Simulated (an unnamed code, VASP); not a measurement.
**Mn3RuN in VASP and in the unnamed code**

```
CELL_PARAMETERS angstrom
3.78763 0.00000 0.00000
0.00000 3.78763 0.00000
0.00000 0.00000 3.78763
ATOMIC_POSITIONS crystal
Ru 0.00000 0.00000 0.00000
Mn 0.00000 0.50000 0.50000
Mn 0.50000 0.00000 0.50000
Mn 0.50000 0.50000 0.00000
N 0.50000 0.50000 0.50000
```

Alike in both runs: task single point; functional r2SCAN; k mesh 5 × 5 × 5; no spin polarisation.

|  | VASP | unnamed code |
| --- | --- | --- |
| version | VASP 6.6.1 | unnamed code |
| potentials or method | VASP PAW PBE potentials, release 64 (Ru_pv, Mn_pv, N) | PAW plane waves |
| plane-wave cutoff (eV) | 660 | 500 |
| occupations | fermi-dirac, width 0.1 eV | fermi-dirac |
| valence electrons in the cell | 58 | 66 |

|  | VASP | unnamed code | unnamed code less VASP |
| --- | --- | --- | --- |
| gap on the k mesh at the Fermi level (eV) | none | none | - |
| pressure (GPa) | -15.1 | -15.8 | -0.73 |

VASP's potentials were made for PBE, not for r2SCAN. A gap of «none» marks a metal or a gap that the smearing closes. VASP's potentials hold 58 valence electrons a cell and the unnamed code's 66, so a difference there can come from the potentials and not from the codes.

Time and hardware:

|  | VASP | unnamed code |
| --- | --- | --- |
| wall time | not given | 2.1 s |
| run on | 1 core | 1 thread |
| processor | Intel Xeon 8481C | AMD EPYC 9R45 (Zen 5) |
| launch command | `mpirun -np 1 vasp_std > vasp.out` | `dft run input.yaml --threads 1 --pin off --max-ram 2560MiB --backend cpu --events-out ev --progress --plain --runs-dir out` |

Each time is that of a single run on a host shared with other jobs, which can slow it. A time includes anything else that the run computed. The unnamed code was a development build.
